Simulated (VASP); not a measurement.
Write the native input for VASP 6.6.1 that does the following.

| Item | Value |
| --- | --- |
| Task | single point |
| Functional | PBE |
| Potentials or basis | VASP PAW PBE potentials, release 64 (C) |
| Cutoff | 520 eV |
| k mesh | 1 × 1 × 1, shifted |
| Occupations | fermi-dirac, width 0.2068 eV |
| Spin | no spin polarisation |
| Dipole correction | no |
| Further INCAR settings | LREAL = Auto; ALGO = Normal; EDIFF = 1e-06; NBANDS = 46; ISYM = -1 |

The structure of C lies in POSCAR:

```
C
1.0
    5.4696720000     -0.0080320000      0.0476870000
   -0.0080320000      5.1910130000      0.0535580000
    0.0476870000      0.0535580000      5.3543890000
C
16
Direct
    0.6214434731      0.2869517962      0.6607216362
   -0.0965005647      0.7130929693      0.2624824213
    0.0633524521      0.1079229826      0.5735882792
    0.2801752484      0.1153966110      0.4338111914
    0.7976281829      0.8218167683      0.7558725454
    0.9011821788      0.9017913401      0.5069779549
    0.7903737909      0.4834868977      0.7074668751
    0.3740732238      0.5910553554      0.3539438071
    0.1393766836      0.3332957707      0.0309159251
    0.2790548992      0.1382417844      0.1468028855
    0.6083116737      0.0047433509      0.8270130162
    0.0123923007      0.2966897384      0.7729610119
    0.4356895897      0.3315529596      0.4646315307
    0.5450285198      0.7601763366      0.2088095767
    0.4767602050     -0.0218181823      1.0512678990
    0.1134964721      0.5678159813      0.2173804715
```

The input as run:

INCAR

```
PREC     = Accurate       # precision mode
ENCUT    = 520            # plane-wave cutoff, eV
EDIFF    = 1E-6           # SCF threshold, eV
ISMEAR   = -1             # smearing method
SIGMA    = 0.2068         # smearing width, eV
LREAL    = Auto         
LASPH    = True           # aspherical terms in the spheres
NELM     = 120            # most SCF steps
ALGO     = Normal         # electronic algorithm
ISIF     = 2              # what is computed and relaxed
LWAVE    = False          # write WAVECAR
LCHARG   = True           # write CHGCAR
GGA      = PE             # functional
LELF     = True           # ELF
LVHAR    = True         
ISYM     = -1           
NBANDS   = 46             # bands
GGA_COMPAT= False
```

KPOINTS

```
explicit points
1
Reciprocal
  0.25000000   0.25000000   0.25000000 1
```

Potentials or basis: VASP PAW PBE potentials, release 64 (C).

Command:

```console
$ cat potpaw_PBE.64/C/POTCAR > POTCAR
$ mpirun -np 1 vasp_std > vasp.out
```

It gave:

```yaml
Pressure: -21.1 GPa
Largest_force: 6.270 eV/Å
```

Caveat: the atoms stand as in a frame of molecular dynamics.

It took 12 s on 1 thread of AMD EPYC 9R45 96-Core Processor (Zen 5), on a shared host, peak memory 0.19 GiB.
